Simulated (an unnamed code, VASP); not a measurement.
# Sb in VASP and in the unnamed code

Contents of INCAR:

```
ALGO     = Normal         # electronic algorithm
EDIFF    = 1E-8           # SCF threshold, eV
ENCUT    = 520            # plane-wave cutoff, eV
GGA      = PE             # functional
ISIF     = 2              # what is computed and relaxed
ISMEAR   = -1             # smearing method
LASPH    = T              # aspherical terms in the spheres
LCHARG   = F              # write CHGCAR
LEFG     = T            
LREAL    = F              # projectors in reciprocal space
LWAVE    = F              # write WAVECAR
NBANDS   = 8              # bands
NELM     = 60             # most SCF steps
PREC     = Accurate       # precision mode
SIGMA    = 0.05           # smearing width, eV
```

File KPOINTS:

```
k-points
0
Gamma
  19 19 19
```

The input POSCAR:

```
Sb
1.0
   -1.5249250000      1.5001250000      2.4800000000
    1.5001250000     -1.5249250000      2.4800000000
    1.5098750000      1.5098750000     -2.4950500000
Sb
1
Direct
    0.0000000000      0.0000000000      0.0000000000
```

Input for the unnamed code:

```yaml
crystal:
  lattice:
    - [-1.524925, 1.500125, 2.48]
    - [1.500125, -1.524925, 2.48]
    - [1.509875, 1.509875, -2.49505]
  atoms:
    - { symbol: Sb, position: [0.0, 0.0, 0.0] }
kpoints:
  mp_grid: { grid: [19, 19, 19] }
scf:
  occupations: { method: fermi_dirac, width: 0.05 }
hamiltonian:
  xc: pbe
  pseudopotentials: { kind: all_electron, datasets: crystal }
output:
  forces: true
  stress: true
  eigenvalues: true
  efg: { contact_densities: true }
```

Change from the starting cell: equal xy, yz and zx shear strains of -1 %, crystal datasets.

Alike in both runs: task electric field gradients; functional PBE; k mesh 19 × 19 × 19; occupations fermi-dirac, width 0.05 eV; no spin polarisation.

|  | VASP | unnamed code |
| --- | --- | --- |
| version | VASP 6.6.1 | unnamed code |
| potentials or method | VASP PAW PBE potentials, release 64 (Sb), cutoff 520 eV | all-electron PAW with datasets made for the crystal, scalar-relativistic |

VASP gave:

| Property | Result |
| --- | --- |
| pressure (GPa) | 19.2 |
| traceless stress, the component that is largest in VASP (GPa) | -1.36 |
| size of Vzz on the site where it differs most (V/Å²) | 36.9 |

Question: Estimate the unnamed code's values.

Answer: Pressure (GPa): 19.3; traceless stress, the component that is largest in VASP (GPa): -1.27; size of Vzz on the site where it differs most (V/Å²): 37.5.

The unnamed code ran all-electron here, and VASP with PAW potentials.

Neither program's run includes spin-orbit coupling.

Cost of the runs:

- unnamed code: 22 s of wall time on 1 thread of an Intel Xeon 6975P-C (Granite Rapids), started by `dft run input.yaml --threads 1 --pin off --max-ram 3072MiB --backend cpu --events-out ev --progress --plain --runs-dir out`.

Each time is that of a single run on a shared host, so it is rough. A run may also have computed things that aren't shown. The unnamed code was a development build.
